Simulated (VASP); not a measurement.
# WC (P-6m2) in VASP: a series of runs

WC is run at these levels: PBE; tasks: single point, relaxation of cell and atoms.

Program: VASP 6.6.1. These are calculated values, not measurements. Logs are shortened: lines on timing, memory, paths and dates and some standing lists are left out, and cuts for length are marked.

### 1 The cell of the first run

It takes space group P-6m2 (No. 187, hexagonal). The conventional cell has a = 2.922 Å, b = 2.922 Å, c = 2.847 Å, α = 90.00°, β = 90.00°, γ = 120.00°. W (site symmetry -6m2) has 6 C at 2.21 Å and 2 W at 2.85 Å within 2.9 Å. Within 2.9 Å of C (site symmetry -6m2) lie 6 W at 2.21 Å and 2 C at 2.85 Å.

### 2 Single point, PBE

Input file INCAR:

```
PREC = Accurate
ENCUT = 520
EDIFF = 1E-6
ISMEAR = 0
SIGMA = 0.1
LREAL = False
LASPH = True
NELM = 100
ALGO = Normal
ISIF = 2
LWAVE = False
LCHARG = True
GGA = PE
LELF = True
LVHAR = True
NBANDS = 16
```

Input file KPOINTS:

```
Automatic mesh
0
Gamma
  21 21 20
```

Input file POSCAR:

```
WC
1.0
    2.9221726837      0.0000000000      0.0000000000
   -1.4610863418      2.5306757783      0.0000000000
    0.0000000000      0.0000000000      2.8465726897
W C
1 1
Direct
    0.0000000000      0.0000000000      0.0000000000
    0.6666666667      0.3333333333      0.5000000000
```

Potentials or basis: VASP PAW PBE potentials, release 64 (W_sv, C).

Run with:

```sh
> cat potpaw_PBE.64/W_sv/POTCAR potpaw_PBE.64/C/POTCAR > POTCAR
> mpirun -np 1 vasp_std > vasp.out
```

OUTCAR:

```text
PREC = Accurate
   ENCUT = 520
   EDIFF = 1E-6
   ISMEAR = 0
   LREAL = False
   LASPH = True
   NELM = 100
   ISIF = 2
   GGA = PE

 ion  position               nearest neighbor table
   1  0.000  0.000  0.000-   2 2.21   2 2.21   2 2.21   2 2.21   2 2.21   2 2.21
   2  0.667  0.333  0.500-   1 2.21   1 2.21   1 2.21   1 2.21   1 2.21   1 2.21

  LATTYP: Found a hexagonal cell.
 ALAT       =     2.9221726837
 C/A-ratio  =     0.9741288410

  Lattice vectors:

 A1 = (   2.9221726837,   0.0000000000,   0.0000000000)
 A2 = (  -1.4610863418,   2.5306757783,   0.0000000000)
 A3 = (   0.0000000000,   0.0000000000,   2.8465726897)

Analysis of symmetry for initial positions (statically):
=====================================================================
 Subroutine PRICEL returns:
 Original cell was already a primitive cell.

 Routine SETGRP: Setting up the symmetry group for a
 hexagonal supercell.

 Subroutine GETGRP returns: Found 12 space group operations
 (whereof 12 operations were pure point group operations)
 out of a pool of 24 trial point group operations.

The static configuration has the point symmetry D_3h.

Analysis of symmetry for dynamics (positions and initial velocities):
=====================================================================
 Subroutine PRICEL returns:
 Original cell was already a primitive cell.

 Routine SETGRP: Setting up the symmetry group for a
 hexagonal supercell.

 Subroutine GETGRP returns: Found 12 space group operations
 (whereof 12 operations were pure point group operations)
 out of a pool of 24 trial point group operations.

The dynamic configuration has the point symmetry D_3h.

 Subroutine INISYM returns: Found 12 space group operations
 (whereof 12 operations are pure point group operations),
 and found     1 'primitive' translations

----------------------------------------------------------------------------------------

                                     Primitive cell

  volume of cell :      21.0506

  direct lattice vectors                    reciprocal lattice vectors
     2.922172684  0.000000000  0.000000000     0.342211124  0.197575685  0.000000000
    -1.461086342  2.530675778  0.000000000     0.000000000  0.395151370  0.000000000
     0.000000000  0.000000000  2.846572690     0.000000000  0.000000000  0.351299654
[... 76 lines left out ...]
   ISTART =      0    job   : 0-new  1-cont  2-samecut
   ICHARG =      2    charge: 1-file 2-atom 10-const
   ISPIN  =      1    spin polarized calculation?
   LNONCOLLINEAR =      F non collinear calculations
   LSORBIT =      F    spin-orbit coupling
   LASPH  =      T    aspherical Exc in radial PAW
   ENCUT  =  520.0 eV  38.22 Ry    6.18 a.u.   5.43  5.43  5.29*2*pi/ulx,y,z
   NELM   =    100;   NELMIN=  2; NELMDL= -5     # of ELM steps
   EDIFF  = 0.1E-05   stopping-criterion for ELM
   LREAL  =      F    real-space projection
   EDIFFG = 0.1E-04   stopping-criterion for IOM
   NSW    =      0    number of steps for IOM
   IBRION =     -1    ionic relax: 0-MD 1-quasi-New 2-CG
   NFREE  =      0    steps in history (QN), initial steepest desc. (CG)
   ISIF   =      2    stress and relaxation
   ISYM   =      2    0-nonsym 1-usesym 2-fastsym
   POTIM  = 0.5000    time-step for ionic-motion
   TEBEG  =    0.0;   TEEND  =   0.0 temperature during run
   PSTRESS=    0.0 pullay stress
   NELECT =      18.0000    total number of electrons
   NUPDOWN=      -1.0000    fix difference up-down
   EMIN   =  10.00;   EMAX   =-10.00  energy-range for DOS
   EFERMI =   0.00;   METHOD = LEGACY
   ISMEAR =     0;   SIGMA  =   0.10  broadening in eV -4-tet -1-fermi 0-gaus
   EFERMI_NEDOS =   21; number of points for ismear=-14 and -15
   IALGO  =     38    algorithm
   IMIX   =      4    mixing-type and parameters
     AMIX     =   0.40;   BMIX     =  1.00
     AMIX_MAG =   1.60;   BMIX_MAG =  1.00
  volume/ion in A,a.u.               =      10.53        71.03
  Fermi-wavevector in a.u.,A,eV,Ry     =   1.553856  2.936362 32.850839  2.414469
  Thomas-Fermi vector in A             =   2.658026
   LORBIT       =      0    0 simple, 1 ext, 2 COOP (PROOUT), +10 PAW based schemes
   GGA     = PE    functional components
   LHFCALC =     F    Hartree Fock is set to
   AEXX    =    0.0000 exact exchange contribution
   IVDW    =     0    specifies the selected vdW correction
   LEPSILON=     F    determine dielectric tensor
   LRPA    =     F    only Hartree local field effects (RPA)
 non-spin polarized calculation
 Gauss-broadening in eV      SIGMA  =   0.10
  energy-cutoff  :      520.00
  volume of cell :       21.05
 maximum number of plane-waves:       587
 NGX is ok and might be reduce to    24
   NGX = 11   NGY = 11   NGZ = 11

 number of electron      18.0000000 magnetization

 Free energy of the ion-electron system (eV)
  ---------------------------------------------------
  ext. energy  EPLUGINS =         0.00000000
  ---------------------------------------------------
  free energy    TOTEN  =       -22.44956802 eV

  energy without entropy =      -22.44800570  energy(sigma->0) =      -22.44878686

 E-fermi :  10.8637     XC(G=0): -13.7203

 val. band max:       10.8442666607   @ k =   0.0952   0.0476   0.4000
 cond. band min:      10.8918975015   @ k =   0.4762   0.0476   0.4000
 fundamental gap:      0.0476308407
 Fermi energy:        10.8636612581

 k-point     1 :       0.0000    0.0000    0.0000
  band No.  band energies     occupation
      1     -63.1600      2.00000
      2     -27.1368      2.00000
      3     -27.0457      2.00000
      4     -27.0457      2.00000
      5      -3.4652      2.00000
      6       6.6456      2.00000
[... 433 lines left out ...]
      3     -27.1544      2.00000
      4     -27.0840      2.00000
      5      -2.0102      2.00000
      6       5.4520      2.00000
[... 8 lines left out ...]
     15      24.7980      0.00000
     16      28.9595      0.00000

 [... further k-points ...]
[... 5 lines left out ...]
  --------------------------------------------------------------------------------------
  -------------------------------------------------------------------------------------
  Total        0.1266190      0.1266190      0.1642872      0.0000000      0.0000000     -0.0000000
  in kB        9.6370627      9.6370627     12.5040204      0.0000000      0.0000000     -0.0000000
  external PRESSURE =      10.5927152 kB  Pullay stress =       0.0000000 kB

 VOLUME and BASIS-vectors are now :
 -----------------------------------------------------------------------------
  energy-cutoff  :      520.00
  volume of cell :       21.05
      direct lattice vectors                 reciprocal lattice vectors
     2.922172684  0.000000000  0.000000000     0.342211124  0.197575685  0.000000000
    -1.461086342  2.530675778  0.000000000     0.000000000  0.395151370  0.000000000
     0.000000000  0.000000000  2.846572690     0.000000000  0.000000000  0.351299654

 POSITION                                       TOTAL-FORCE (eV/Angst)
 -----------------------------------------------------------------------------------
      0.00000      0.00000      0.00000        -0.000000     -0.000000      0.000000
      1.46109      0.84356      1.42329         0.000000      0.000000      0.000000
 -----------------------------------------------------------------------------------
    total drift:                                0.000000     -0.000000      0.000000

  FREE ENERGIE OF THE ION-ELECTRON SYSTEM (eV)
  ---------------------------------------------------
  free  energy   TOTEN  =       -22.4495680224 eV

  energy  without entropy=      -22.4480056954  energy(sigma->0) =      -22.44878686
```

stdout:

```text
POSCAR found type information on POSCAR W C
 POSCAR found :  2 types and       2 ions
 scaLAPACK will be used
 LDA part: xc-table for (Slater+PW92), standard interpolation
 POSCAR, INCAR and KPOINTS ok, starting setup
 FFT: planning ... GRIDC
 FFT: planning ... GRID_SOFT
 FFT: planning ... GRID
 WAVECAR not read
 entering main loop
```

It took 52 s on 1 thread of Intel Xeon Platinum 8488C (Sapphire Rapids), shared host; peak memory 0.28 GiB.

Results:

```
Free energy            : -22.4496 eV
Pressure               : 1.1 GPa
Band gap on the k mesh : zero (band 9 reaches 11.56 eV, above the bottom of band 10 at 10.31 eV)
```

Stress tensor (GPa, compression positive):
```
0.96 0.00 0.00
0.00 0.96 0.00
0.00 0.00 1.25
```

Caveat: spin-orbit coupling is left out, which moves the levels of the heavy elements.

### 3 Relaxation of cell and atoms, PBE

This run uses another cell than the first one, of 10.46 Å³/atom, 0.994 times its volume.

Input file INCAR:

```
  ALGO = Normal
  EDIFF = 1E-6
  EDIFFG = -0.01
  ENCUT = 600
  GGA = PE
  IBRION = 2
  ISIF = 3
  ISMEAR = 0
  LASPH = T
  LCHARG = F
  LREAL = F
  LWAVE = F
  NELM = 100
  NSW = 100
  PREC = Accurate
  SIGMA = 0.1
```

Input file KPOINTS:

```
k-points
0
Gamma
  21 21 20
```

Input file POSCAR:

```
WC
1.0
    2.9165944337      0.0000000000      0.0000000000
   -1.4582972168      2.5258448721      0.0000000000
    0.0000000000      0.0000000000      2.8394357900
W C
1 1
Direct
    0.0000000000      0.0000000000      0.0000000000
    0.6666666700      0.3333333300      0.5000000000
```

Potentials or basis: VASP PAW PBE potentials, release 64 (W_sv, C).

Run with:

```sh
> cat potpaw_PBE.64/W_sv/POTCAR potpaw_PBE.64/C/POTCAR > POTCAR
> mpirun -np 1 vasp_std > vasp.out
```

Wall time 1.8 min (1 thread of Intel Xeon Platinum 8488C (Sapphire Rapids), shared host); peak memory 0.31 GiB.

Results (log left out):

| Property | Result |
| --- | --- |
| Free energy | -22.4505 eV |
| Relaxed volume | 10.55 Å³/atom |
| Relaxed cell | a = 2.924 Å, b = 2.924 Å, c = 2.850 Å, α = 90.00°, β = 90.00°, γ = 120.00° |
| Space group after relaxing (to 0.05 Å) | P-6m2 (No. 187) |
| Energy gained by relaxing | 1.0 meV/atom |
| Ionic steps | 3 |
| Pressure after relaxing | 0.0 GPa |
| Band gap on the k mesh | zero (band 9 reaches 11.53 eV, above the bottom of band 10 at 10.27 eV) |

Stress tensor (GPa, compression positive):
```
 0.04  0.00  0.00
 0.00  0.04  0.00
 0.00  0.00 -0.08
```

Step by step:
```
step  energy change (eV)  largest force (eV/Å)  pressure (GPa)  volume (Å³)
   1              0.0000                0.0000            3.53        20.92
   2              0.0132                0.0000           -8.99        21.62
   3             -0.0021                0.0000            0.00        21.10
```

Final structure:
```cif
data_structure
_symmetry_space_group_name_H-M 'P 1'
_symmetry_Int_Tables_number 1
_cell_length_a 2.9243
_cell_length_b 2.9243
_cell_length_c 2.8497
_cell_angle_alpha 90.000
_cell_angle_beta 90.000
_cell_angle_gamma 120.000
_cell_volume 21.10
loop_
_atom_site_label
_atom_site_type_symbol
_atom_site_fract_x
_atom_site_fract_y
_atom_site_fract_z
_atom_site_occupancy
W1 W 0.00000 0.00000 0.00000 1
C1 C 0.66667 0.33333 0.50000 1
```

Levels at points of the mesh, in eV from the Fermi level:
```csv
k point,band 5,band 6,band 7,band 8,band 9,band 10,band 11,band 12,band 13
"(0.00, 0.00, 0.00)",-14.31,-4.20,-3.26,-3.26,0.11,3.17,3.17,5.55,5.55
"(0.00, 0.00, 0.50)",-10.37,-8.53,-1.97,-1.97,-0.55,-0.55,3.64,4.48,4.48
```

Caveat: spin-orbit coupling is left out, which moves the levels of the heavy elements.
